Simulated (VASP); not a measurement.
## LiTaO3: relaxation of cell and atoms with r2SCAN

LiTaO3:

```xyz
10
Lattice="2.5770 1.4878 4.5943 -2.5770 1.4878 4.5943 0.0000 -2.9757 4.5943" Properties=species:S:1:pos:R:3 pbc="T T T"
Li    0.0000    0.0000    3.8703
Li    0.0000    0.0000   10.7618
Ta    0.0000    0.0000    0.0124
Ta    0.0000    0.0000    6.9039
O    -0.6299   -1.4430    5.5564
O     1.5647    0.1760    5.5564
O    -0.9348    1.2670    5.5564
O    -1.6422   -0.2208    7.8536
O     0.6299    1.5326    7.8536
O     1.0123   -1.3118    7.8536
```

```yaml
Program: VASP 6.6.1
Task: relaxation of cell and atoms
Functional: r2SCAN
Potentials_or_basis: VASP PAW PBE potentials, release 64 (Li_sv, Ta_pv, O)
Cutoff: 830 eV
k_mesh: 6 × 6 × 6
Occupations: gaussian, width 0.02 eV
Spin: no spin polarisation
Dipole_correction: no
Further_INCAR_settings: ALGO = Normal; EDIFF = 1e-07; IBRION = 2; EDIFFG = -0.02; NSW = 90; ISIF = 3
```

```json
{
 "Relaxed volume": "10.53 Å³/atom",
 "Relaxed cell": "a = 5.477 Å, b = 5.477 Å, c = 5.477 Å, α = 55.97°, β = 55.97°, γ = 55.97°",
 "Space group after relaxing (to 0.1 Å)": "R3c (No. 161)",
 "Energy gained by relaxing": "0.9 meV/atom",
 "Ionic steps": "12",
 "Pressure after relaxing": "0.1 GPa",
 "Largest force after relaxing": "0.018 eV/Å",
 "Band gap on the k mesh": "4.28 eV (least direct gap 4.31 eV)"
}
```

Forces in eV/Å, atoms in the order of the input:
```
Li   0.000  0.000  0.018
Li   0.000  0.000  0.018
Ta   0.000  0.000 -0.007
Ta   0.000  0.000 -0.007
O   -0.005  0.014 -0.004
O   -0.010 -0.011 -0.004
O    0.014 -0.003 -0.004
O   -0.014 -0.003 -0.004
O    0.005  0.014 -0.004
O    0.010 -0.011 -0.004
```

The path:
```
step  energy change (eV)  largest force (eV/Å)  pressure (GPa)  volume (Å³)
   1              0.0000                0.1690            0.96       105.69
   2              0.0011                0.1136           -2.10       106.67
   3             -0.0034                0.0708           -0.49       106.14
   4             -0.0060                0.0583           -0.25       105.88
   5             -0.0074                0.0484           -0.03       105.64
   6             -0.0071                0.1120            0.42       105.15
   7             -0.0078                0.0583            0.14       105.44
   8             -0.0087                0.0422           -0.09       105.48
   9             -0.0088                0.0354           -0.17       105.49
  10             -0.0090                0.0335            0.29       105.28
  11             -0.0090                0.0270            0.16       105.34
  12             -0.0092                0.0178            0.10       105.33
```

Final structure:
```yaml
crystal:
  lattice:
    - [2.56998, 1.48378, 4.60355]
    - [-2.56998, 1.48378, 4.60355]
    - [0.00000, -2.96756, 4.60355]
  atoms:
    - { symbol: Li, position: [0.28211, 0.28211, 0.28211] }
    - { symbol: Li, position: [0.78211, 0.78211, 0.78211] }
    - { symbol: Ta, position: [0.00006, 0.00006, 0.00006] }
    - { symbol: Ta, position: [0.50007, 0.50007, 0.50007] }
    - { symbol: O, position: [0.11577, 0.36695, 0.72620] }
    - { symbol: O, position: [0.72620, 0.11577, 0.36695] }
    - { symbol: O, position: [0.36695, 0.72621, 0.11577] }
    - { symbol: O, position: [0.22620, 0.86695, 0.61577] }
    - { symbol: O, position: [0.86695, 0.61577, 0.22620] }
    - { symbol: O, position: [0.61577, 0.22620, 0.86695] }
```

Levels at points of the mesh, in eV from the valence-band top:
| k point | band 29 | band 30 | band 31 | band 32 | band 33 | band 34 | band 35 | band 36 |
| --- | --- | --- | --- | --- | --- | --- | --- | --- |
| (0.00, 0.00, 0.00) | -0.49 | -0.34 | -0.02 | -0.02 | 4.28 | 4.28 | 4.61 | 6.27 |
| (0.50, 0.00, 0.00) | -0.36 | -0.36 | -0.24 | -0.24 | 5.08 | 5.08 | 5.76 | 5.76 |
| (0.50, 0.50, 0.00) | -0.93 | -0.56 | -0.45 | -0.26 | 4.33 | 4.95 | 5.53 | 5.66 |
| (0.50, 0.50, 0.50) | -0.29 | -0.29 | -0.29 | -0.29 | 5.68 | 5.68 | 5.94 | 5.94 |

Run time: 45 min on 4 MPI ranks on Intel(R) Xeon(R) 6975P-C (Granite Rapids) (shared host), peak memory 0.63 GiB a rank.

Caveat: the PAW data sets were made with another functional, which shifts forces and pressure a little; spin-orbit coupling is left out, which moves the levels of the heavy elements. r2SCAN opens gaps a little over a GGA but as a rule still falls short of measured ones.
